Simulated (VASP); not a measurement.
# TiO (F-43m) in VASP: notebook

TiO is run at these levels: LDA+U, PBEsol; tasks: single point.

All numbers are computed with VASP 6.6.1; they aren't measurements. Logs are shortened: lines on timing, memory, paths and dates and some standing lists are left out, and cuts for length are marked.

## (1) The cell of the first run

It takes space group F-43m (No. 216, cubic). The conventional cell has a = 4.939 Å, b = 4.939 Å, c = 4.939 Å, α = 90.00°, β = 90.00°, γ = 90.00°. Within 2.8 Å of Ti (site symmetry -43m) lie 4 O at 2.14 Å. Within 2.8 Å of O (site symmetry -43m) lie 4 Ti at 2.14 Å.

## (2) Single point, LDA+U

Input file INCAR:

```
PREC = Accurate
ENCUT = 600
EDIFF = 1E-6
ISMEAR = -1
SIGMA = 0.05
LREAL = False
LASPH = True
NELM = 200
ALGO = Normal
ISIF = 2
LWAVE = False
LCHARG = True
LMAXMIX = 4
LDAU = True
LDAUTYPE = 2
LDAUL = 2 -1
LDAUU = 3 0
LDAUJ = 0 0
LDAUPRINT = 1
LELF = True
LVHAR = True
NBANDS = 16
GGA_COMPAT = False
```

Input file KPOINTS:

```
Automatic mesh
0
Gamma
  9 9 9
```

Input file POSCAR:

```
TiO
1.0
    0.0000000000      2.4692916300      2.4692916300
    2.4692916300      0.0000000000      2.4692916300
    2.4692916300      2.4692916300      0.0000000000
Ti O
1 1
Direct
    0.0000000000      0.0000000000      0.0000000000
    0.2500000000      0.2500000000      0.2500000000
```

Potentials or basis: VASP PAW LDA potentials, release 64 (Ti_sv, O).

On the command line:

```console
> cat potpaw_LDA.64/Ti_sv/POTCAR potpaw_LDA.64/O/POTCAR > POTCAR
> mpirun -np 1 vasp_std > vasp.out
```

OUTCAR:

```text
PREC = Accurate
   ENCUT = 600
   EDIFF = 1E-6
   ISMEAR = -1
   LREAL = False
   LASPH = True
   NELM = 200
   ISIF = 2

 ion  position               nearest neighbor table
   1  0.000  0.000  0.000-   2 2.14   2 2.14   2 2.14   2 2.14
   2  0.250  0.250  0.250-   1 2.14   1 2.14   1 2.14   1 2.14

  LATTYP: Found a face centered cubic cell.
 ALAT       =     4.9385832600

  Lattice vectors:

 A1 = (   0.0000000000,   2.4692916300,   2.4692916300)
 A2 = (   2.4692916300,   0.0000000000,   2.4692916300)
 A3 = (   2.4692916300,   2.4692916300,   0.0000000000)

Analysis of symmetry for initial positions (statically):
=====================================================================
 Subroutine PRICEL returns:
 Original cell was already a primitive cell.

 Routine SETGRP: Setting up the symmetry group for a
 face centered cubic supercell.

 Subroutine GETGRP returns: Found 24 space group operations
 (whereof 24 operations were pure point group operations)
 out of a pool of 48 trial point group operations.

The static configuration has the point symmetry T_d .

Analysis of symmetry for dynamics (positions and initial velocities):
=====================================================================
 Subroutine PRICEL returns:
 Original cell was already a primitive cell.

 Routine SETGRP: Setting up the symmetry group for a
 face centered cubic supercell.

 Subroutine GETGRP returns: Found 24 space group operations
 (whereof 24 operations were pure point group operations)
 out of a pool of 48 trial point group operations.

The dynamic configuration has the point symmetry T_d .

 Subroutine INISYM returns: Found 24 space group operations
 (whereof 24 operations are pure point group operations),
 and found     1 'primitive' translations

----------------------------------------------------------------------------------------

                                     Primitive cell

  volume of cell :      30.1125

  direct lattice vectors                    reciprocal lattice vectors
     0.000000000  2.469291630  2.469291630    -0.202487221  0.202487221  0.202487221
     2.469291630  0.000000000  2.469291630     0.202487221 -0.202487221  0.202487221
     2.469291630  2.469291630  0.000000000     0.202487221  0.202487221 -0.202487221

  length of vectors
     3.492105713  3.492105713  3.492105713     0.350718155  0.350718155  0.350718155

  position of ions in fractional coordinates (direct lattice)
     0.000000000  0.000000000  0.000000000
     0.250000000  0.250000000  0.250000000

  ion indices of the primitive-cell ions
   primitive index   ion index
                 1           1
                 2           2

----------------------------------------------------------------------------------------

 KPOINTS: Automatic mesh

Automatic generation of k-mesh.
 Grid dimensions read from file:
 generate k-points for:    9    9    9

 Generating k-lattice:

  Cartesian coordinates                     Fractional coordinates (reciprocal lattice)
    -0.022498580  0.022498580  0.022498580     0.111111111  0.000000000  0.000000000
     0.022498580 -0.022498580  0.022498580     0.000000000  0.111111111  0.000000000
     0.022498580  0.022498580 -0.022498580     0.000000000  0.000000000  0.111111111

  Length of vectors
     0.038968684  0.038968684  0.038968684

  Shift w.r.t. Gamma in fractional coordinates (k-lattice)
     0.000000000  0.000000000  0.000000000

 Subroutine IBZKPT returns following result:
 ===========================================

 Found     35 irreducible k-points:

 Following reciprocal coordinates:
            Coordinates               Weight
  0.000000  0.000000  0.000000      1.000000
  0.111111  0.000000  0.000000      8.000000
  0.222222  0.000000  0.000000      8.000000
  0.333333  0.000000  0.000000      8.000000
  0.444444  0.000000  0.000000      8.000000
  0.111111  0.111111  0.000000      6.000000
[... 16 lines left out ...]
 -0.333333  0.333333  0.000000     12.000000
  0.444444  0.444444  0.000000      6.000000
 [... further k-points ...]
   k-points           NKPTS =     35   k-points in BZ     NKDIM =     35   number of bands    NBANDS=     16
   number of dos      NEDOS =    301   number of ions     NIONS =      2
   total plane-waves  NPLWV =  21952
   dimension x,y,z NGX =    28 NGY =   28 NGZ =   28
   dimension x,y,z NGXF=    56 NGYF=   56 NGZF=   56
   ions per type =               1   1
   NGX,Y,Z   is equivalent  to a cutoff of  13.33, 13.33, 13.33 a.u.
   NGXF,Y,Z  is equivalent  to a cutoff of  26.66, 26.66, 26.66 a.u.
 SYSTEM =  unknown system
   PREC   = accura    normal or accurate (medium, high low for compatibility)
   ISTART =      0    job   : 0-new  1-cont  2-samecut
   ICHARG =      2    charge: 1-file 2-atom 10-const
   ISPIN  =      1    spin polarized calculation?
   LNONCOLLINEAR =      F non collinear calculations
   LSORBIT =      F    spin-orbit coupling
   LASPH  =      T    aspherical Exc in radial PAW
   ENCUT  =  600.0 eV  44.10 Ry    6.64 a.u.   6.97  6.97  6.97*2*pi/ulx,y,z
   NELM   =    200;   NELMIN=  2; NELMDL= -5     # of ELM steps
   EDIFF  = 0.1E-05   stopping-criterion for ELM
   LREAL  =      F    real-space projection
   EDIFFG = 0.1E-04   stopping-criterion for IOM
   NSW    =      0    number of steps for IOM
   IBRION =     -1    ionic relax: 0-MD 1-quasi-New 2-CG
   NFREE  =      0    steps in history (QN), initial steepest desc. (CG)
   ISIF   =      2    stress and relaxation
   ISYM   =      2    0-nonsym 1-usesym 2-fastsym
   POTIM  = 0.5000    time-step for ionic-motion
   TEBEG  =    0.0;   TEEND  =   0.0 temperature during run
   PSTRESS=    0.0 pullay stress
   NELECT =      18.0000    total number of electrons
   NUPDOWN=      -1.0000    fix difference up-down
   EMIN   =  10.00;   EMAX   =-10.00  energy-range for DOS
   EFERMI =   0.00;   METHOD = LEGACY
   ISMEAR =    -1;   SIGMA  =   0.05  broadening in eV -4-tet -1-fermi 0-gaus
   EFERMI_NEDOS =   21; number of points for ismear=-14 and -15
   IALGO  =     38    algorithm
   IMIX   =      4    mixing-type and parameters
     AMIX     =   0.40;   BMIX     =  1.00
     AMIX_MAG =   1.60;   BMIX_MAG =  1.00
  volume/ion in A,a.u.               =      15.06       101.60
  Fermi-wavevector in a.u.,A,eV,Ry     =   1.379060  2.606046 25.875663  1.901808
  Thomas-Fermi vector in A             =   2.504065
   LORBIT       =      0    0 simple, 1 ext, 2 COOP (PROOUT), +10 PAW based schemes
 LDA+U is selected, type is set to LDAUTYPE =  2
   angular momentum for each species LDAUL =     2   -1
   U (eV)           for each species LDAUU =   3.0  0.0
   J (eV)           for each species LDAUJ =   0.0  0.0
   GGA     = CA    functional components
   LHFCALC =     F    Hartree Fock is set to
   AEXX    =    0.0000 exact exchange contribution
   IVDW    =     0    specifies the selected vdW correction
   LEPSILON=     F    determine dielectric tensor
   LRPA    =     F    only Hartree local field effects (RPA)
 non-spin polarized calculation
  energy-cutoff  :      600.00
  volume of cell :       30.11
 maximum number of plane-waves:      1018
   NGX = 13   NGY = 13   NGZ = 13

atom =   1  type =  1  l = 2

 onsite density matrix

spin component  1

  0.2260  0.0000  0.0000 -0.0000  0.0000
  0.0000  0.2260 -0.0000  0.0000  0.0000
  0.0000 -0.0000  0.0917 -0.0000 -0.0000
 -0.0000  0.0000 -0.0000  0.2260  0.0000
  0.0000  0.0000 -0.0000  0.0000  0.0917

spin component  2

  0.2260  0.0000  0.0000 -0.0000  0.0000
  0.0000  0.2260 -0.0000  0.0000  0.0000
  0.0000 -0.0000  0.0917 -0.0000 -0.0000
 -0.0000  0.0000 -0.0000  0.2260  0.0000
  0.0000  0.0000 -0.0000  0.0000  0.0917

 occupancies and eigenvectors

  o =  0.0917  v =  0.0000  0.0000 -0.0434  0.0000 -0.9991  0.0000  0.0000  0.0000  0.0000  0.0000      0.0000  0.0000  0.0000  0.0000  0.0000  0.0000  0.0000  0.0000  0.0000  0.0000
  o =  0.0917  v =  0.0000  0.0000  0.0000  0.0000  0.0000  0.0000  0.0000 -0.0434  0.0000 -0.9991      0.0000  0.0000  0.0000  0.0000  0.0000  0.0000  0.0000  0.0000  0.0000  0.0000
  o =  0.0917  v =  0.0000  0.0000  0.0000  0.0000  0.0000  0.0000  0.0000 -0.9991 -0.0000  0.0434      0.0000  0.0000  0.0000  0.0000  0.0000  0.0000  0.0000  0.0000  0.0000  0.0000
  o =  0.0917  v =  0.0000  0.0000 -0.9991 -0.0000  0.0434  0.0000  0.0000  0.0000  0.0000  0.0000      0.0000  0.0000  0.0000  0.0000  0.0000  0.0000  0.0000  0.0000  0.0000  0.0000
  o =  0.2260  v =  0.0000 -0.4017 -0.0000  0.9158  0.0000  0.0000  0.0000  0.0000  0.0000  0.0000      0.0000  0.0000  0.0000  0.0000  0.0000  0.0000  0.0000  0.0000  0.0000  0.0000
  o =  0.2260  v =  0.0000  0.0000  0.0000  0.0000  0.0000  0.0000 -0.4017 -0.0000  0.9158  0.0000      0.0000  0.0000  0.0000  0.0000  0.0000  0.0000  0.0000  0.0000  0.0000  0.0000
  o =  0.2260  v =  0.0000  0.9158  0.0000  0.4017 -0.0000  0.0000  0.0000  0.0000  0.0000  0.0000      0.0000  0.0000  0.0000  0.0000  0.0000  0.0000  0.0000  0.0000  0.0000  0.0000
  o =  0.2260  v =  0.0000  0.0000  0.0000  0.0000  0.0000  0.0000  0.9158  0.0000  0.4017 -0.0000      0.0000  0.0000  0.0000  0.0000  0.0000  0.0000  0.0000  0.0000  0.0000  0.0000
  o =  0.2260  v =  1.0000  0.0000  0.0000  0.0000  0.0000  0.0000  0.0000  0.0000  0.0000  0.0000      0.0000  0.0000  0.0000  0.0000  0.0000  0.0000  0.0000  0.0000  0.0000  0.0000
  o =  0.2260  v =  0.0000  0.0000  0.0000  0.0000  0.0000  1.0000  0.0000  0.0000  0.0000  0.0000      0.0000  0.0000  0.0000  0.0000  0.0000  0.0000  0.0000  0.0000  0.0000  0.0000

 number of electron      18.0000007 magnetization

 Free energy of the ion-electron system (eV)
  ---------------------------------------------------
  ext. energy  EPLUGINS =         0.00000000
  ---------------------------------------------------
  free energy    TOTEN  =       -16.01711106 eV

  energy without entropy =      -15.99541546  energy(sigma->0) =      -16.00626326

 E-fermi :   6.5399     XC(G=0): -10.8300

 val. band max:        6.5128729843   @ k =  -0.3333   0.1111   0.0000
 cond. band min:       6.5897226133   @ k =  -0.2222   0.3333   0.1111
 fundamental gap:      0.0768496290
 Fermi energy:         6.5399252147

 k-point     1 :       0.0000    0.0000    0.0000
  band No.  band energies     occupation
      1     -51.9819      2.00000
      2     -28.5101      2.00000
      3     -28.5101      2.00000
      4     -28.5101      2.00000
      5     -13.4842      2.00000
      6       0.3574      2.00000
[... 8 lines left out ...]
     15      18.4640      0.00000
     16      18.4640      0.00000
[... 419 lines left out ...]
 k-point    24 :       0.4444    0.4444    0.0000
  band No.  band energies     occupation
      1     -51.9638      2.00000
      2     -28.6569      2.00000
      3     -28.5567      2.00000
      4     -28.5567      2.00000
      5     -12.9991      2.00000
      6      -0.5708      2.00000
[... 8 lines left out ...]
     15      14.5721      0.00000
     16      16.9245      0.00000

 [... further k-points ...]
[... 5 lines left out ...]
  --------------------------------------------------------------------------------------
  -------------------------------------------------------------------------------------
  Total       -4.9096712     -4.9096712     -4.9096712      0.0000000      0.0000000      0.0000000
  in kB     -261.2256650   -261.2256650   -261.2256650      0.0000000      0.0000000      0.0000000
  external PRESSURE =    -261.2256650 kB  Pullay stress =       0.0000000 kB

 VOLUME and BASIS-vectors are now :
 -----------------------------------------------------------------------------
  energy-cutoff  :      600.00
  volume of cell :       30.11
      direct lattice vectors                 reciprocal lattice vectors
     0.000000000  2.469291630  2.469291630    -0.202487221  0.202487221  0.202487221
     2.469291630  0.000000000  2.469291630     0.202487221 -0.202487221  0.202487221
     2.469291630  2.469291630  0.000000000     0.202487221  0.202487221 -0.202487221

 POSITION                                       TOTAL-FORCE (eV/Angst)
 -----------------------------------------------------------------------------------
      0.00000      0.00000      0.00000         0.000000      0.000000      0.000000
      1.23465      1.23465      1.23465        -0.000000     -0.000000     -0.000000
 -----------------------------------------------------------------------------------
    total drift:                                0.000000      0.000000      0.000000

  FREE ENERGIE OF THE ION-ELECTRON SYSTEM (eV)
  ---------------------------------------------------
  free  energy   TOTEN  =       -16.0171110581 eV

  energy  without entropy=      -15.9954154646  energy(sigma->0) =      -16.00626326
```

Run time: 19 s. Hardware: 1 thread of Intel Xeon 8481C, shared host; peak memory 0.15 GiB.

Results:

```
Free energy            : -16.0171 eV
Pressure               : -26.1 GPa
Band gap on the k mesh : zero (bands 9 and 10 overlap by 0.25 eV)
```

Eigenvalues of the final occupation matrices:
```
    site  spin  trace               eigenvalues
site 1 d     1   0.86  0.09 0.09 0.23 0.23 0.23
site 1 d     2   0.86  0.09 0.09 0.23 0.23 0.23
```

Caveat: the cell stands under tension; U without spin polarisation on a metal has little footing.

## (3) Single point, PBEsol

This run uses another cell than the first one, of 12.00 Å³/atom.

Input file INCAR:

```
  PREC = Accurate
  ENCUT = 600
  EDIFF = 1E-6
  ISMEAR = -1
  SIGMA = 0.05
  LREAL = F
  LASPH = T
  NELM = 120
  ALGO = Normal
  ISIF = 2
  LWAVE = F
  LCHARG = F
  GGA = PS
  NBANDS = 16
  GGA_COMPAT = F
```

KPOINTS is that of step 2.

Input file POSCAR:

```
TiO
1.0
    0.0000000000      2.2896043951      2.2896043951
    2.2896043951      0.0000000000      2.2896043951
    2.2896043951      2.2896043951      0.0000000000
Ti O
1 1
Direct
    0.0000000000      0.0000000000      0.0000000000
    0.2500000000      0.2500000000      0.2500000000
```

Potentials or basis: VASP PAW PBE potentials, release 64 (Ti_sv, O).

On the command line:

```console
> cat potpaw_PBE.64/Ti_sv/POTCAR potpaw_PBE.64/O/POTCAR > POTCAR
> mpirun -np 1 vasp_std > vasp.out
```

Wall time 22 s (1 thread of Intel Xeon (Emerald Rapids), shared host); peak memory 0.16 GiB.

Results (log left out):

```
Free energy            : -18.0771 eV
Pressure               : 0.4 GPa
Band gap on the k mesh : zero (bands 9 and 10 overlap by 0.57 eV)
```

Levels at points of the mesh, in eV from the Fermi level:
| k point | band 6 | band 7 | band 8 | band 9 | band 10 | band 11 | band 12 | band 13 |
| --- | --- | --- | --- | --- | --- | --- | --- | --- |
| (0.00, 0.00, 0.00) | -7.44 | -7.44 | -7.44 | -1.24 | 0.47 | 0.47 | 3.37 | 3.37 |

Caveat: the PAW data sets were made with another functional, which shifts forces and pressure a little; semilocal functionals often make such compounds metallic where correlation or magnetic order opens a gap, which also shifts bond lengths.

## (4) Single point, LDA+U

Input file INCAR:

```
SYSTEM = TiO
ALGO     = Normal         ! electronic algorithm
EDIFF    = 1E-6           ! SCF threshold, eV
ENCUT    = 600            ! plane-wave cutoff, eV
GGA_COMPAT= .False.      
ISIF     = 2              ! what is computed and relaxed
ISMEAR   = -1             ! smearing method
LASPH    = .True.         ! aspherical terms in the spheres
LCHARG   = .False.        ! write CHGCAR
LDAU     = .True.         ! DFT+U
LDAUJ    = 0 0          
LDAUL    = 2 -1           ! shell
LDAUPRINT= 1            
LDAUTYPE = 2            
LDAUU    = 5 0            ! U, eV
LMAXMIX  = 4              ! l up to which the mixer works
LREAL    = .False.        ! projectors in reciprocal space
LWAVE    = .False.        ! write WAVECAR
NBANDS   = 16             ! bands
NELM     = 200            ! most SCF steps
PREC     = Accurate       ! precision mode
SIGMA    = 0.05           ! smearing width, eV
```

Input file KPOINTS:

```
k-points
0
Gamma
  9 9 9
  0 0 0
```

Input file POSCAR:

```
TiO
1.0
    0.0000000000      2.4692916300      2.4692916300
    2.4692916300      0.0000000000      2.4692916300
    2.4692916300      2.4692916300      0.0000000000
Ti O
1 1
Direct
    0.0000000000      0.0000000000      0.0000000000
    0.2500000000      0.2500000000      0.2500000000
```

Potentials or basis: VASP PAW LDA potentials, release 64 (Ti_sv, O).

On the command line:

```console
> cat potpaw_LDA.64/Ti_sv/POTCAR potpaw_LDA.64/O/POTCAR > POTCAR
> mpirun -np 1 vasp_std > vasp.out
```

It took 22 s on 1 thread of Intel Xeon (Emerald Rapids), shared host; peak memory 0.15 GiB.

Results (log left out):

```
Free energy            : -14.6760 eV
Pressure               : -24.0 GPa
Band gap on the k mesh : zero (bands 9 and 10 overlap by 0.08 eV)
```

Levels at points of the mesh, in eV from the Fermi level:
```
           k point  band 5  band 6  band 7  band 8  band 9  band 10  band 11  band 12  band 13  band 14
(0.00, 0.00, 0.00)  -20.16   -6.29   -6.29   -6.29   -1.83     0.78     0.78     2.14     2.14     2.14
```

Eigenvalues of the final occupation matrices:
| site | spin | trace | eigenvalues |
| --- | --- | --- | --- |
| site 1 d | 1 | 0.82 | 0.06 0.06 0.23 0.23 0.23 |
| site 1 d | 2 | 0.82 | 0.06 0.06 0.23 0.23 0.23 |

Caveat: the cell stands under tension; U without spin polarisation on a metal has little footing.

## (5) Summary

| level | potentials or basis | U | cell | gap on the mesh (eV) | pressure (GPa) |
| --- | --- | --- | --- | --- | --- |
| LDA+U | VASP PAW LDA potentials, release 64 (Ti_sv, O) | Ti d U = 3.0 eV | a = 3.492 Å, angles 60.0°, 2 atoms | none | -26.1 |
| PBEsol | VASP PAW PBE potentials, release 64 (Ti_sv, O) | - | a = 3.238 Å, angles 60.0°, 2 atoms | none | 0.4 |
| LDA+U | VASP PAW LDA potentials, release 64 (Ti_sv, O) | Ti d U = 5.0 eV | a = 3.492 Å, angles 60.0°, 2 atoms | none | -24.0 |

Alike in all rows: task single point; no spin polarisation; k mesh 9 × 9 × 9; cutoff (eV) 600; smearing fermi-dirac 0.05 eV.

Caveats: the cell stands under tension (at least some runs); U without spin polarisation on a metal has little footing (at least some runs); the PAW data sets were made with another functional, which shifts forces and pressure a little (at least some runs); semilocal functionals often make such compounds metallic where correlation or magnetic order opens a gap, which also shifts bond lengths (at least some runs).

Total energies depend on the potentials used, so only differences within one code and one set of settings carry meaning.

The gap in the log of VASP goes by the Fermi energy; the results here count the filled bands.